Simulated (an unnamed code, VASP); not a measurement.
## One calculation of AlGa3N4, two programs

```
Al Ga N
1.0
     4.57167    0.00000    0.00000
     0.00000    4.46758    0.00000
     0.00000    0.00000    4.46758
Al Ga N
1 3 4
Direct
  0.00000 0.00000 0.00000
  0.44471 0.50000 0.00000
  0.55529 0.00000 0.50000
  0.00000 0.50000 0.50000
  0.75505 0.73798 0.22789
  0.75505 0.26202 0.77211
  0.24495 0.77211 0.73798
  0.24495 0.22789 0.26202
```

Change from the starting cell: mode 4 frozen in at -0.247 Å, normal strain along x +0.0233.

Alike in both runs: task single point; functional PBEsol; k mesh 6 × 6 × 6; occupations gaussian, width 0.05 eV; no spin polarisation.

```csv
,VASP,unnamed code
version,VASP 6.6.1,unnamed code
potentials or method,"VASP PAW PBE potentials, release 64 (Al, Ga_d, N)","scalar-relativistic, plane waves, PAW"
plane-wave cutoff (eV),520,520
valence electrons in the cell,62,62
```

The unnamed code gave:

- gap on the k mesh at the Fermi level (eV): 1.99
- least direct gap on the mesh (eV): 1.99
- pressure (GPa): -4.5
- traceless stress, the component that is largest in VASP (GPa): -3.50
- rms of the force components (eV/Å): 0.626

What did VASP give for the same quantities?

gap on the k mesh at the Fermi level (eV): 2.00; least direct gap on the mesh (eV): 2.00; pressure (GPa): -4.6; traceless stress, the component that is largest in VASP (GPa): -3.49; rms of the force components (eV/Å): 0.627.

VASP's potentials were made for PBE, not for PBEsol, and the unnamed code warns of the same on its side. Atom by atom the forces differ by 0.007 eV/Å (rms over components). The unnamed code's warnings: structure snapped to symmetry.

Run times:

|  | VASP | unnamed code |
| --- | --- | --- |
| wall time | not given | 25 s |
| run on | 1 core | 2 threads |
| processor | Intel Xeon 6975P-C (Granite Rapids) | Arm Neoverse N1 |
| launch command | `mpirun -np 1 vasp_std > vasp.out` | `dft run input.yaml --threads 2 --pin off --max-ram 4096MiB --backend cpu --events-out ev --progress --plain --runs-dir out` |

Each time is that of a single run on a shared host, so it is rough. A run may also have computed things that aren't shown. The unnamed code was a development build.
